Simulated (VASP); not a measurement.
# ZnO (P6_3mc) in VASP: a series of runs, part 2 of 2

VASP 6.6.1. Earlier steps stand in the parts before.

## Step 3: Single point, PBEsol (strained cell)

The input, INCAR:

```
SYSTEM = ZnO
ALGO     = Normal         ! electronic algorithm
EDIFF    = 1E-6           ! SCF threshold, eV
ENCUT    = 600            ! plane-wave cutoff, eV
GGA      = PS             ! functional
GGA_COMPAT= .FALSE.      
ISIF     = 2              ! what is computed and relaxed
ISMEAR   = 0              ! smearing method
LASPH    = .TRUE.         ! aspherical terms in the spheres
LCHARG   = .FALSE.        ! write CHGCAR
LREAL    = .FALSE.        ! projectors in reciprocal space
LWAVE    = .FALSE.        ! write WAVECAR
NBANDS   = 26             ! bands
NELM     = 120            ! most SCF steps
PREC     = Accurate       ! precision mode
SIGMA    = 0.02           ! smearing width, eV
```

The input, KPOINTS:

```
k-points
0
G
  9 9 4
  0 0 0
```

The input, POSCAR:

```
ZnO
1.0
    3.2094991579      0.0000000000      0.0000000000
   -1.6047495789      2.7795078041      0.0000000000
    0.0000000000      0.0000000000      5.2924157721
Zn O
2 2
Direct
    0.3333333333      0.6666666667      0.0041973022
    0.6666666667      0.3333333333      0.5041973022
    0.3333333333      0.6666666667      0.3778026978
    0.6666666667      0.3333333333      0.8778026978
```

Potentials or basis: VASP PAW PBE potentials, release 64 (Zn, O).

On the command line:

```
cat potpaw_PBE.64/Zn/POTCAR potpaw_PBE.64/O/POTCAR > POTCAR
mpirun -np 1 vasp_std > vasp.out
```

OUTCAR:

```text
SYSTEM = ZnO
   EDIFF = 1E-6
   ENCUT = 600
   GGA = PS
   ISIF = 2
   ISMEAR = 0
   LASPH = .TRUE.
   LREAL = .FALSE.
   NELM = 120
   PREC = Accurate

 ion  position               nearest neighbor table
   1  0.333  0.667  0.004-   4 1.97   4 1.97   4 1.97   3 1.98
   2  0.667  0.333  0.504-   3 1.97   3 1.97   3 1.97   4 1.98
   3  0.333  0.667  0.378-   2 1.97   2 1.97   2 1.97   1 1.98
   4  0.667  0.333  0.878-   1 1.97   1 1.97   1 1.97   2 1.98

  LATTYP: Found a hexagonal cell.
 ALAT       =     3.2094991579
 C/A-ratio  =     1.6489849387

  Lattice vectors:

 A1 = (   3.2094991579,   0.0000000000,   0.0000000000)
 A2 = (  -1.6047495789,   2.7795078041,   0.0000000000)
 A3 = (   0.0000000000,   0.0000000000,   5.2924157721)

Analysis of symmetry for initial positions (statically):
=====================================================================
 Subroutine PRICEL returns:
 Original cell was already a primitive cell.

 Routine SETGRP: Setting up the symmetry group for a
 hexagonal supercell.
[... 170 lines left out ...]
  free energy    TOTEN  =       -19.40956708 eV

  energy without entropy =      -19.40956708  energy(sigma->0) =      -19.40956708

 E-fermi :   1.2668     XC(G=0): -11.2318

 val. band max:        1.1390377149   @ k =   0.0000   0.0000   0.0000
 cond. band min:       1.7949726270   @ k =   0.0000   0.0000   0.0000
 fundamental gap:      0.6559349121
 Fermi energy:         1.2668210104

 k-point     1 :       0.0000    0.0000    0.0000
  band No.  band energies     occupation
      1     -16.9845      2.00000
      2     -16.2610      2.00000
      3      -4.7496      2.00000
      4      -4.6499      2.00000
      5      -4.6156      2.00000
      6      -4.6156      2.00000
[... 685 lines left out ...]
     25      14.7339      0.00000
     26      16.0303      0.00000

 [... further k-points ...]

------------------------ aborting loop because EDIFF is reached ----------------------------------------

  FORCE on cell =-STRESS in cart. coord.  units (eV):
  Direction    XX          YY          ZZ          XY          YZ          ZX
  --------------------------------------------------------------------------------------
  -------------------------------------------------------------------------------------
  Total        0.2847943      0.2847943     -0.4234465      0.0000000      0.0000000      0.0000000
  in kB        9.6645740      9.6645740    -14.3697771      0.0000000      0.0000000      0.0000000
  external PRESSURE =       1.6531236 kB  Pullay stress =       0.0000000 kB

 VOLUME and BASIS-vectors are now :
 -----------------------------------------------------------------------------
  energy-cutoff  :      600.00
  volume of cell :       47.21
      direct lattice vectors                 reciprocal lattice vectors
     3.209499158  0.000000000  0.000000000     0.311575093  0.179887964  0.000000000
    -1.604749579  2.779507804  0.000000000     0.000000000  0.359775928  0.000000000
     0.000000000  0.000000000  5.292415772     0.000000000  0.000000000  0.188949630

 POSITION                                       TOTAL-FORCE (eV/Angst)
 -----------------------------------------------------------------------------------
     -0.00000      1.85301      0.02221         0.000000      0.000000      0.005050
      1.60475      0.92650      2.66842         0.000000     -0.000000      0.005050
     -0.00000      1.85301      1.99949         0.000000     -0.000000     -0.005050
      1.60475      0.92650      4.64570        -0.000000      0.000000     -0.005050
 -----------------------------------------------------------------------------------
    total drift:                               -0.000000      0.000000     -0.001038

  FREE ENERGIE OF THE ION-ELECTRON SYSTEM (eV)
  ---------------------------------------------------
  free  energy   TOTEN  =       -19.4095670824 eV

  energy  without entropy=      -19.4095670824  energy(sigma->0) =      -19.40956708
```

stdout:

```text
POSCAR found type information on POSCAR ZnO
 POSCAR found :  2 types and       4 ions
 scaLAPACK will be used
 -----------------------------------------------------------------------------
|                                                                             |
|                                                                             |
|     You enforced a specific xc type in the INCAR file but a different       |
|     I HOPE YOU KNOW WHAT YOU ARE DOING!                                     |
|                                                                             |
 -----------------------------------------------------------------------------

 LDA part: xc-table for (Slater+PW92), standard interpolation
 POSCAR, INCAR and KPOINTS ok, starting setup
 FFT: planning ... GRIDC
 FFT: planning ... GRID_SOFT
 FFT: planning ... GRID
 WAVECAR not read
 entering main loop
```

Wall time 97 s (1 thread of Intel Xeon 8259CL, shared host); peak memory 0.2 GiB.

What came out:

| Item | Value |
| --- | --- |
| Free energy | -19.4096 eV |
| Pressure | 0.2 GPa |
| Largest force | 0.005 eV/Å |
| Band gap on the k mesh | 0.66 eV |

Forces in eV/Å, atoms in the order of the input:
```
Zn   0.000  0.000  0.005
Zn   0.000  0.000  0.005
O    0.000  0.000 -0.005
O    0.000  0.000 -0.005
```

Caveat: the cell differs from its parent crystal (strained cell); semilocal functionals underestimate gaps, and a narrow one can read as zero; the PAW data sets were made with another functional, which shifts forces and pressure a little.

## Step 4: Single point, PBEsol (strained cell)

The input, INCAR:

```
SYSTEM = ZnO
PREC = Accurate
ENCUT = 600
EDIFF = 1E-6
ISMEAR = 0
SIGMA = 0.02
LREAL = .FALSE.
LASPH = .TRUE.
NELM = 120
ALGO = Normal
ISIF = 2
LWAVE = .FALSE.
LCHARG = .FALSE.
GGA = PS
NBANDS = 26
GGA_COMPAT = .FALSE.
```

The input, KPOINTS:

```
Automatic mesh
0
G
  9 9 4
  0 0 0
```

The input, POSCAR:

```
ZnO
1.0
    3.2139250982      0.0000000000      0.0000000000
   -1.6069625491      2.7833407809      0.0000000000
    0.0000000000      0.0000000000      5.2924157721
Zn O
2 2
Direct
    0.3333333333      0.6666666667      0.0040115442
    0.6666666667      0.3333333333      0.5040115442
    0.3333333333      0.6666666667      0.3779884558
    0.6666666667      0.3333333333      0.8779884558
```

Potentials or basis: VASP PAW PBE potentials, release 64 (Zn, O).

On the command line:

```
cat potpaw_PBE.64/Zn/POTCAR potpaw_PBE.64/O/POTCAR > POTCAR
mpirun -np 1 vasp_std > vasp.out
```

OUTCAR:

```text
SYSTEM = ZnO
   PREC = Accurate
   ENCUT = 600
   EDIFF = 1E-6
   ISMEAR = 0
   LREAL = .FALSE.
   LASPH = .TRUE.
   NELM = 120
   ISIF = 2
   GGA = PS

 ion  position               nearest neighbor table
   1  0.333  0.667  0.004-   4 1.97   4 1.97   4 1.97   3 1.98
   2  0.667  0.333  0.504-   3 1.97   3 1.97   3 1.97   4 1.98
   3  0.333  0.667  0.378-   2 1.97   2 1.97   2 1.97   1 1.98
   4  0.667  0.333  0.878-   1 1.97   1 1.97   1 1.97   2 1.98

  LATTYP: Found a hexagonal cell.
 ALAT       =     3.2139250982
 C/A-ratio  =     1.6467140989
[... 896 lines left out ...]
  Direction    XX          YY          ZZ          XY          YZ          ZX
  --------------------------------------------------------------------------------------
  -------------------------------------------------------------------------------------
  Total        0.1532669      0.1532669     -0.5124521      0.0000000      0.0000000      0.0000000
  in kB        5.1868402      5.1868402    -17.3423444      0.0000000      0.0000000      0.0000000
  external PRESSURE =      -2.3228880 kB  Pullay stress =       0.0000000 kB

 VOLUME and BASIS-vectors are now :
 -----------------------------------------------------------------------------
  energy-cutoff  :      600.00
  volume of cell :       47.34
      direct lattice vectors                 reciprocal lattice vectors
     3.213925098  0.000000000  0.000000000     0.311146019  0.179640238  0.000000000
    -1.606962549  2.783340781  0.000000000     0.000000000  0.359280476  0.000000000
     0.000000000  0.000000000  5.292415772     0.000000000  0.000000000  0.188949630

 POSITION                                       TOTAL-FORCE (eV/Angst)
 -----------------------------------------------------------------------------------
     -0.00000      1.85556      0.02123         0.000000      0.000000      0.004607
      1.60696      0.92778      2.66744        -0.000000     -0.000000      0.004607
     -0.00000      1.85556      2.00047        -0.000000      0.000000     -0.004607
      1.60696      0.92778      4.64668         0.000000     -0.000000     -0.004607
 -----------------------------------------------------------------------------------
    total drift:                               -0.000000      0.000000     -0.001106

  FREE ENERGIE OF THE ION-ELECTRON SYSTEM (eV)
  ---------------------------------------------------
  free  energy   TOTEN  =       -19.4106435858 eV

  energy  without entropy=      -19.4106435858  energy(sigma->0) =      -19.41064359
```

It took 96 s on 1 thread of Intel Xeon 8259CL, shared host; peak memory 0.2 GiB.

Results:

```
Free energy            : -19.4106 eV
Pressure               : -0.2 GPa
Largest force          : 0.005 eV/Å
Band gap on the k mesh : 0.65 eV
```

Forces in eV/Å, atoms in the order of the input:
```
Zn   0.000  0.000  0.005
Zn   0.000  0.000  0.005
O    0.000  0.000 -0.005
O    0.000  0.000 -0.005
```

Stress tensor (GPa, compression positive):
```
 0.52  0.00  0.00
 0.00  0.52  0.00
 0.00  0.00 -1.73
```

Levels at points of the mesh, in eV from the valence-band top:
```csv
k point,band 16,band 17,band 18,band 19,band 20,band 21
"(0.00, 0.00, 0.00)",-0.11,0.00,0.00,0.65,5.22,7.91
"(0.00, 0.00, 0.50)",-0.40,-0.40,-0.40,3.34,3.34,9.83
```

Caveat: the cell differs from its parent crystal (strained cell); semilocal functionals underestimate gaps, and a narrow one can read as zero; the PAW data sets were made with another functional, which shifts forces and pressure a little.

## Step 5: Relaxation of the atoms, PBEsol (strained cell)

The input, INCAR:

```
SYSTEM = ZnO
ALGO = Normal ; EDIFF = 1E-7
EDIFFG = -0.002 ; ENCUT = 520
GGA = PS ; GGA_COMPAT = .False.
IBRION = 2 ; ISIF = 2
ISMEAR = 0 ; LASPH = .True.
LCHARG = .False. ; LREAL = .False.
LWAVE = .False. ; NELM = 120
NELMIN = 4 ; NSW = 60
PREC = Accurate ; SIGMA = 0.02
```

The input, KPOINTS:

```
k-points
0
Gamma
  9 9 4
  0 0 0
```

The input, POSCAR:

```
ZnO
1.0
    3.2094991579      0.0000000000      0.0000000000
   -1.6047495789      2.7795078041      0.0000000000
    0.0000000000      0.0000000000      5.2924157721
Zn O
2 2
Direct
    0.3333333333      0.6666666667      0.0038408972
    0.6666666667      0.3333333333      0.5038408972
    0.3333333333      0.6666666667      0.3781591028
    0.6666666667      0.3333333333      0.8781591028
```

Potentials or basis: VASP PAW PBE potentials, release 64 (Zn, O).

On the command line:

```
cat potpaw_PBE.64/Zn/POTCAR potpaw_PBE.64/O/POTCAR > POTCAR
mpirun -np 1 vasp_std > vasp.out
```

OUTCAR:

```text
SYSTEM = ZnO
   EDIFF = 1E-7
   EDIFFG = -0.002
   ENCUT = 520
   GGA = PS
   IBRION = 2
   ISIF = 2
   ISMEAR = 0
   LASPH = .True.
   LREAL = .False.
   NELM = 120
   NELMIN = 4
   NSW = 60
   PREC = Accurate

 ion  position               nearest neighbor table
   1  0.333  0.667  0.004-   4 1.97   4 1.97   4 1.97   3 1.98
   2  0.667  0.333  0.504-   3 1.97   3 1.97   3 1.97   4 1.98
   3  0.333  0.667  0.378-   2 1.97   2 1.97   2 1.97   1 1.98
   4  0.667  0.333  0.878-   1 1.97   1 1.97   1 1.97   2 1.98

  LATTYP: Found a hexagonal cell.
 ALAT       =     3.2094991579
 C/A-ratio  =     1.6489849387

  Lattice vectors:

 A1 = (   3.2094991579,   0.0000000000,   0.0000000000)
 A2 = (  -1.6047495789,   2.7795078041,   0.0000000000)
 A3 = (   0.0000000000,   0.0000000000,   5.2924157721)

Analysis of symmetry for initial positions (statically):
[... 263 lines left out ...]
  free energy    TOTEN  =       -19.40589381 eV

  energy without entropy =      -19.40589381  energy(sigma->0) =      -19.40589381

 E-fermi :   1.2415     XC(G=0): -11.2319

 val. band max:        1.1392634734   @ k =   0.0000   0.0000   0.0000
 cond. band min:       1.7955309727   @ k =   0.0000   0.0000   0.0000
 fundamental gap:      0.6562674993
 Fermi energy:         1.2415362924

 k-point     1 :       0.0000    0.0000    0.0000
  band No.  band energies     occupation
      1     -16.9838      2.00000
      2     -16.2600      2.00000
      3      -4.7499      2.00000
      4      -4.6508      2.00000
      5      -4.6144      2.00000
      6      -4.6144      2.00000
[... 589 lines left out ...]
     21       8.8908      0.00000
     22       9.1289      0.00000

 [... further k-points ...]

------------------------ aborting loop because EDIFF is reached ----------------------------------------

  FORCE on cell =-STRESS in cart. coord.  units (eV):
  Direction    XX          YY          ZZ          XY          YZ          ZX
  --------------------------------------------------------------------------------------
  -------------------------------------------------------------------------------------
  Total        0.4185593      0.4185593     -0.2745891      0.0000000     -0.0000000      0.0000000
  in kB       14.2039275     14.2039275     -9.3182582      0.0000000     -0.0000000      0.0000000
  external PRESSURE =       6.3631990 kB  Pullay stress =       0.0000000 kB
[... 19 lines left out ...]
  FREE ENERGIE OF THE ION-ELECTRON SYSTEM (eV)
  ---------------------------------------------------
  free  energy   TOTEN  =       -19.4058938123 eV

  energy  without entropy=      -19.4058938123  energy(sigma->0) =      -19.40589381

 reached required accuracy - stopping structural energy minimisation
```

CONTCAR:

```text
ZnO
   1.00000000000000
     3.2094991578999998    0.0000000000000000    0.0000000000000000
    -1.6047495788999999    2.7795078041000001    0.0000000000000000
     0.0000000000000000    0.0000000000000000    5.2924157721000000
  Zn              O
     2     2
Direct
     0.3333333332999970    0.6666666667000030    0.0042659502202717
     0.6666666667000030    0.3333333332999970    0.5042659502202717
     0.3333333332999970    0.6666666667000030    0.3777340497797261
     0.6666666667000030    0.3333333332999970    0.8777340497797262

  0.00000000E+00  0.00000000E+00  0.00000000E+00
  0.00000000E+00  0.00000000E+00  0.00000000E+00
  0.00000000E+00  0.00000000E+00  0.00000000E+00
  0.00000000E+00  0.00000000E+00  0.00000000E+00
```

It took 1.8 min on 1 thread of Intel Xeon 8259CL, shared host; peak memory 0.18 GiB.

Results:

* Free energy: -19.4059 eV
* Energy gained by relaxing: 0.0 meV/atom
* Ionic steps: 3
* Pressure after relaxing: 0.6 GPa
* Band gap on the k mesh: 0.66 eV

Step by step:
```tsv
step	energy change (eV)	largest force (eV/Å)	pressure (GPa)
1	0.0000	0.0309	0.67
2	-0.0001	0.0107	0.64
3	-0.0001	0.0005	0.64
```

Final structure:
```
Zn O
1.0
     3.20950    0.00000    0.00000
    -1.60475    2.77951    0.00000
     0.00000    0.00000    5.29242
Zn O
2 2
Cartesian
  0.0000 1.8530 0.0226
  1.6048 0.9265 2.6688
  0.0000 1.8530 1.9991
  1.6048 0.9265 4.6453
```

Levels at points of the mesh, in eV from the valence-band top:
| k point | band 15 | band 16 | band 17 | band 18 | band 19 | band 20 | band 21 | band 22 |
| --- | --- | --- | --- | --- | --- | --- | --- | --- |
| (0.00, 0.00, 0.00) | -0.81 | -0.11 | 0.00 | 0.00 | 0.66 | 5.23 | 7.91 | 13.02 |
| (0.00, 0.00, 0.50) | -0.40 | -0.40 | -0.40 | -0.40 | 3.34 | 3.34 | 9.83 | 9.83 |

Caveat: the cell differs from its parent crystal (strained cell); semilocal functionals underestimate gaps, and a narrow one can read as zero; the PAW data sets were made with another functional, which shifts forces and pressure a little.

## Step 6: Overview

| task | cell | cutoff (eV) | gap on the mesh (eV) | pressure (GPa) |
| --- | --- | --- | --- | --- |
| single point | a = 3.218, b = 3.218, c = 5.292 Å, angles 90.0, 90.0, 120.0°, 4 atoms, atomic positions A | 600 | 0.65 | -0.5 |
| single point | a = 3.209, b = 3.209, c = 5.292 Å, angles 90.0, 90.0, 120.0°, 4 atoms, atomic positions B | 600 | 0.66 | 0.2 |
| single point | a = 3.214, b = 3.214, c = 5.292 Å, angles 90.0, 90.0, 120.0°, 4 atoms, atomic positions C | 600 | 0.65 | -0.2 |
| relaxation of the atoms | atoms relaxed from a = 3.209, b = 3.209, c = 5.292 Å, angles 90.0, 90.0, 120.0°, 4 atoms, atomic positions A | 520 | 0.66 | 0.6 |

Alike in all rows: level PBEsol; potentials or basis VASP PAW PBE potentials, release 64 (Zn, O); no spin polarisation; k mesh 9 × 9 × 4; smearing gaussian 0.02 eV.

Caveats: semilocal functionals underestimate gaps, and a narrow one can read as zero; the PAW data sets were made with another functional, which shifts forces and pressure a little.

Total energies depend on the potentials used, so only differences within one code and one set of settings carry meaning.
